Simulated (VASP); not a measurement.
**MoSe2: single point with PBE**

The system is MoSe2, a slab with vacuum.

```
CELL_PARAMETERS angstrom
3.18617 0.00000 0.00000
-1.59308 2.75930 0.00000
0.00000 0.00000 30.97772
ATOMIC_POSITIONS crystal
Mo 0.33333 0.66667 0.29053
Se 0.66667 0.33333 0.34543
Se 0.66667 0.33333 0.23563
```

This cell differs from its parent crystal: strain -4.0%.

```
Program                : VASP 6.6.1
Task                   : single point
Functional             : PBE
Potentials or basis    : VASP PAW PBE potentials, release 64 (Mo_sv, Se)
Cutoff                 : 400 eV
k mesh                 : 12 × 12 × 1
Occupations            : fermi-dirac, width 0.02 eV
Spin                   : no spin polarisation
Dipole correction      : yes
Further INCAR settings : ALGO = Normal; EDIFF = 1e-06; NBANDS = 20; NELMDL = -8
```

```yaml
Largest_force: 0.335 eV/Å
Band_gap_on_the_k_mesh: 1.46 eV (least direct gap 1.87 eV)
```

Forces on the atoms (eV/Å):
```
Mo   0.000  0.000  0.000
Se   0.000  0.000  0.335
Se   0.000  0.000 -0.335
```

Levels at points of the mesh, in eV from the valence-band top:
```tsv
k point	band 9	band 10	band 11	band 12	band 13	band 14	band 15	band 16	band 17	band 18
(0.00, 0.00, 0.00)	-1.97	-1.97	-0.90	-0.90	-0.70	3.21	3.21	3.40	3.40	4.59
(0.50, 0.00, 0.00)	-4.01	-2.71	-2.23	-0.82	-0.36	2.29	2.54	3.64	4.23	5.66
```

Wall time 4 min on 1 thread of Intel(R) Xeon(R) Processor (Emerald Rapids) (shared host), peak memory 0.33 GiB.

Caveat: the cell differs from its parent crystal (strain -4.0%).
